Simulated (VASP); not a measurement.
# Rb in VASP: further runs

Rb is run at these levels: PBE; tasks: single point, relaxation of cell and atoms.

All numbers are computed with VASP 6.6.1; they aren't measurements. Logs are shortened: lines on timing, memory, paths and dates and some standing lists are left out, and cuts for length are marked.

## (1) The cell of the first run

Symmetry: Fm-3m, No. 225, cubic system. Conventional cell: a = 7.152 Å, b = 7.152 Å, c = 7.152 Å, α = 90.00°, β = 90.00°, γ = 90.00°.

This isn't the form of Rb at room conditions, which is bcc.

## (2) Single point, PBE

Contents of INCAR:

```
SYSTEM = Rb
PREC = Accurate ; ENCUT = 520
EDIFF = 1E-6 ; ISMEAR = -1
SIGMA = 0.03 ; LREAL = .FALSE.
LASPH = .TRUE. ; NELM = 100
ALGO = Normal ; ISIF = 2
LWAVE = .FALSE. ; LCHARG = .FALSE.
GGA = PE ; NBANDS = 10
```

Contents of KPOINTS:

```
Automatic mesh
0
G
  11 11 11
  0 0 0
```

Contents of POSCAR:

```
Rb
1.0
    0.0000000000      3.5757758667      3.5757758667
    3.5757758667      0.0000000000      3.5757758667
    3.5757758667      3.5757758667      0.0000000000
Rb
1
Direct
    0.0000000000      0.0000000000      0.0000000000
```

Potentials or basis: VASP PAW PBE potentials, release 64 (Rb_sv).

Command:

```sh
$ cat potpaw_PBE.64/Rb_sv/POTCAR > POTCAR
$ mpirun -np 1 vasp_std > vasp.out
```

OUTCAR:

```text
SYSTEM = Rb
   PREC = Accurate
   ENCUT = 520
   EDIFF = 1E-6
   ISMEAR = -1
   LREAL = .FALSE.
   LASPH = .TRUE.
   NELM = 100
   ISIF = 2
   GGA = PE

 ion  position               nearest neighbor table
   1  0.000  0.000  0.000-

  LATTYP: Found a face centered cubic cell.
 ALAT       =     7.1515517334

  Lattice vectors:

 A1 = (   0.0000000000,   3.5757758667,   3.5757758667)
 A2 = (   3.5757758667,   0.0000000000,   3.5757758667)
 A3 = (   3.5757758667,   3.5757758667,   0.0000000000)

Analysis of symmetry for initial positions (statically):
=====================================================================
 Subroutine PRICEL returns:
 Original cell was already a primitive cell.

 Routine SETGRP: Setting up the symmetry group for a
 face centered cubic supercell.

 Subroutine GETGRP returns: Found 48 space group operations
 (whereof 48 operations were pure point group operations)
 out of a pool of 48 trial point group operations.

The static configuration has the point symmetry O_h .

Analysis of symmetry for dynamics (positions and initial velocities):
=====================================================================
 Subroutine PRICEL returns:
 Original cell was already a primitive cell.

 Routine SETGRP: Setting up the symmetry group for a
 face centered cubic supercell.

 Subroutine GETGRP returns: Found 48 space group operations
 (whereof 48 operations were pure point group operations)
 out of a pool of 48 trial point group operations.

The dynamic configuration has the point symmetry O_h .

 Subroutine INISYM returns: Found 48 space group operations
 (whereof 48 operations are pure point group operations),
 and found     1 'primitive' translations

----------------------------------------------------------------------------------------

                                     Primitive cell

  volume of cell :      91.4410

  direct lattice vectors                    reciprocal lattice vectors
     0.000000000  3.575775867  3.575775867    -0.139829793  0.139829793  0.139829793
     3.575775867  0.000000000  3.575775867     0.139829793 -0.139829793  0.139829793
     3.575775867  3.575775867  0.000000000     0.139829793  0.139829793 -0.139829793

  length of vectors
     5.056910727  5.056910727  5.056910727     0.242192306  0.242192306  0.242192306

  position of ions in fractional coordinates (direct lattice)
     0.000000000  0.000000000  0.000000000

  ion indices of the primitive-cell ions
   primitive index   ion index
                 1           1

----------------------------------------------------------------------------------------

 KPOINTS: Automatic mesh

Automatic generation of k-mesh.
 Grid dimensions read from file:
 generate k-points for:   11   11   11

 Generating k-lattice:

  Cartesian coordinates                     Fractional coordinates (reciprocal lattice)
    -0.012711799  0.012711799  0.012711799     0.090909091  0.000000000  0.000000000
     0.012711799 -0.012711799  0.012711799     0.000000000  0.090909091  0.000000000
     0.012711799  0.012711799 -0.012711799     0.000000000  0.000000000  0.090909091

  Length of vectors
     0.022017482  0.022017482  0.022017482

  Shift w.r.t. Gamma in fractional coordinates (k-lattice)
     0.000000000  0.000000000  0.000000000

 Subroutine IBZKPT returns following result:
 ===========================================

 Found     56 irreducible k-points:

 Following reciprocal coordinates:
            Coordinates               Weight
  0.000000  0.000000  0.000000      1.000000
  0.090909  0.000000  0.000000      8.000000
  0.181818  0.000000  0.000000      8.000000
  0.272727  0.000000  0.000000      8.000000
  0.363636  0.000000  0.000000      8.000000
  0.454545  0.000000  0.000000      8.000000
[... 16 lines left out ...]
 -0.272727  0.181818  0.000000     24.000000
 -0.181818  0.181818  0.000000     12.000000
 [... further k-points ...]
   k-points           NKPTS =     56   k-points in BZ     NKDIM =     56   number of bands    NBANDS=     10
   number of dos      NEDOS =    301   number of ions     NIONS =      1
   total plane-waves  NPLWV =  64000
   dimension x,y,z NGX =    40 NGY =   40 NGZ =   40
   dimension x,y,z NGXF=    80 NGYF=   80 NGZF=   80
   ions per type =               1
   NGX,Y,Z   is equivalent  to a cutoff of  13.15, 13.15, 13.15 a.u.
   NGXF,Y,Z  is equivalent  to a cutoff of  26.30, 26.30, 26.30 a.u.
 SYSTEM =  Rb
   PREC   = accura    normal or accurate (medium, high low for compatibility)
   ISTART =      0    job   : 0-new  1-cont  2-samecut
   ICHARG =      2    charge: 1-file 2-atom 10-const
   ISPIN  =      1    spin polarized calculation?
   LNONCOLLINEAR =      F non collinear calculations
   LSORBIT =      F    spin-orbit coupling
   LASPH  =      T    aspherical Exc in radial PAW
   ENCUT  =  520.0 eV  38.22 Ry    6.18 a.u.   9.40  9.40  9.40*2*pi/ulx,y,z
   NELM   =    100;   NELMIN=  2; NELMDL= -5     # of ELM steps
   EDIFF  = 0.1E-05   stopping-criterion for ELM
   LREAL  =      F    real-space projection
   EDIFFG = 0.1E-04   stopping-criterion for IOM
   NSW    =      0    number of steps for IOM
   IBRION =     -1    ionic relax: 0-MD 1-quasi-New 2-CG
   NFREE  =      0    steps in history (QN), initial steepest desc. (CG)
   ISIF   =      2    stress and relaxation
   ISYM   =      2    0-nonsym 1-usesym 2-fastsym
   POTIM  = 0.5000    time-step for ionic-motion
   TEBEG  =    0.0;   TEEND  =   0.0 temperature during run
   PSTRESS=    0.0 pullay stress
   NELECT =       9.0000    total number of electrons
   NUPDOWN=      -1.0000    fix difference up-down
   EMIN   =  10.00;   EMAX   =-10.00  energy-range for DOS
   EFERMI =   0.00;   METHOD = LEGACY
   ISMEAR =    -1;   SIGMA  =   0.03  broadening in eV -4-tet -1-fermi 0-gaus
   EFERMI_NEDOS =   21; number of points for ismear=-14 and -15
   IALGO  =     38    algorithm
   IMIX   =      4    mixing-type and parameters
     AMIX     =   0.40;   BMIX     =  1.00
     AMIX_MAG =   1.60;   BMIX_MAG =  1.00
  volume/ion in A,a.u.               =      91.44       617.07
  Fermi-wavevector in a.u.,A,eV,Ry     =   0.755861  1.428371  7.773364  0.571326
  Thomas-Fermi vector in A             =   1.853851
   LORBIT       =      0    0 simple, 1 ext, 2 COOP (PROOUT), +10 PAW based schemes
   GGA     = PE    functional components
   LHFCALC =     F    Hartree Fock is set to
   AEXX    =    0.0000 exact exchange contribution
   IVDW    =     0    specifies the selected vdW correction
   LEPSILON=     F    determine dielectric tensor
   LRPA    =     F    only Hartree local field effects (RPA)
 non-spin polarized calculation
  energy-cutoff  :      520.00
  volume of cell :       91.44
 maximum number of plane-waves:      2482
 NGX is ok and might be reduce to    40
   NGX = 19   NGY = 19   NGZ = 19

 number of electron       9.0000000 magnetization

 Free energy of the ion-electron system (eV)
  ---------------------------------------------------
  ext. energy  EPLUGINS =         0.00000000
  ---------------------------------------------------
  free energy    TOTEN  =        -0.93744283 eV

  energy without entropy =       -0.93443851  energy(sigma->0) =       -0.93594067

 E-fermi :   0.0254     XC(G=0):  -5.4541

 val. band max:       -0.0131331727   @ k =  -0.2727   0.2727   0.0000
 cond. band min:       0.0534517130   @ k =  -0.2727   0.2727   0.0909
 fundamental gap:      0.0665848858
 Fermi energy:         0.0253965098

 k-point     1 :       0.0000    0.0000    0.0000
  band No.  band energies     occupation
      1     -28.8997      2.00000
      2     -12.9435      2.00000
      3     -12.9435      2.00000
      4     -12.9435      2.00000
      5      -1.9654      2.00000
      6       3.5900      0.00000
      7       3.5900      0.00000
      8       3.5900      0.00000
      9       4.9193      0.00000
     10       4.9193      0.00000

 k-point     2 :       0.0909    0.0000    0.0000
  band No.  band energies     occupation
      1     -28.8994      2.00000
      2     -12.9511      2.00000
      3     -12.9446      2.00000
      4     -12.9446      2.00000
      5      -1.8735      2.00000
      6       3.3305      0.00000
      7       3.6297      0.00000
      8       3.6297      0.00000
      9       4.8099      0.00000
     10       4.8099      0.00000

 k-point     3 :       0.1818    0.0000    0.0000
  band No.  band energies     occupation
      1     -28.8986      2.00000
      2     -12.9711      2.00000
      3     -12.9473      2.00000
      4     -12.9473      2.00000
      5      -1.6045      2.00000
      6       2.7763      0.00000
      7       3.6871      0.00000
      8       3.6871      0.00000
      9       4.6764      0.00000
     10       4.6764      0.00000

 k-point     4 :       0.2727    0.0000    0.0000
  band No.  band energies     occupation
      1     -28.8976      2.00000
      2     -12.9970      2.00000
      3     -12.9509      2.00000
      4     -12.9509      2.00000
      5      -1.1784      2.00000
      6       2.1384      0.00000
      7       3.6233      0.00000
      8       3.6233      0.00000
      9       4.8184      0.00000
     10       4.8184      0.00000
[... 222 lines left out ...]
 k-point    22 :      -0.3636    0.1818    0.0000
  band No.  band energies     occupation
      1     -28.8958      2.00000
      2     -13.0225      2.00000
      3     -12.9762      2.00000
      4     -12.9585      2.00000
      5       0.0600      0.47927
      6       1.1981      0.00000
      7       2.5410      0.00000
      8       3.6227      0.00000
      9       4.9181      0.00000
     10       5.1298      0.00000

 k-point    23 :      -0.2727    0.1818    0.0000
  band No.  band energies     occupation
      1     -28.8964      2.00000
      2     -13.0100      2.00000
      3     -12.9733      2.00000
      4     -12.9541      2.00000
      5      -0.5337      2.00000
      6       1.8245      0.00000
      7       2.5985      0.00000
      8       3.7533      0.00000
      9       4.5870      0.00000
     10       5.4901      0.00000

 k-point    24 :      -0.1818    0.1818    0.0000
  band No.  band energies     occupation
      1     -28.8973      2.00000
      2     -12.9946      2.00000
      3     -12.9651      2.00000
      4     -12.9500      2.00000
      5      -1.0353      2.00000
      6       2.2820      0.00000
      7       2.9120      0.00000
      8       3.9665      0.00000
      9       4.1750      0.00000
     10       5.3057      0.00000

 [... further k-points ...]

------------------------ aborting loop because EDIFF is reached ----------------------------------------

  FORCE on cell =-STRESS in cart. coord.  units (eV):
  Direction    XX          YY          ZZ          XY          YZ          ZX
  --------------------------------------------------------------------------------------
  -------------------------------------------------------------------------------------
  Total       -0.0020470     -0.0020470     -0.0020470     -0.0000000     -0.0000000      0.0000000
  in kB       -0.0358663     -0.0358663     -0.0358663     -0.0000000     -0.0000000      0.0000000
  external PRESSURE =      -0.0358663 kB  Pullay stress =       0.0000000 kB

 VOLUME and BASIS-vectors are now :
 -----------------------------------------------------------------------------
  energy-cutoff  :      520.00
  volume of cell :       91.44
      direct lattice vectors                 reciprocal lattice vectors
     0.000000000  3.575775867  3.575775867    -0.139829793  0.139829793  0.139829793
     3.575775867  0.000000000  3.575775867     0.139829793 -0.139829793  0.139829793
     3.575775867  3.575775867  0.000000000     0.139829793  0.139829793 -0.139829793

 POSITION                                       TOTAL-FORCE (eV/Angst)
 -----------------------------------------------------------------------------------
      0.00000      0.00000      0.00000        -0.000000      0.000000     -0.000000
 -----------------------------------------------------------------------------------
    total drift:                               -0.000000     -0.000000     -0.000000

  FREE ENERGIE OF THE ION-ELECTRON SYSTEM (eV)
  ---------------------------------------------------
  free  energy   TOTEN  =        -0.9374428259 eV

  energy  without entropy=       -0.9344385099  energy(sigma->0) =       -0.93594067
```

Run time: 31 s. Hardware: 1 thread of AMD EPYC 7R13 (Zen 3), shared host; peak memory 0.21 GiB.

Results:

```yaml
Free_energy: -0.9374 eV
Pressure: 0.0 GPa
Band_gap_on_the_k_mesh: zero (an odd number of electrons rules out a gap without spin polarisation)
```

[end of part 1 of 2]

The gap in the log of VASP goes by the Fermi energy; the results here count the filled bands.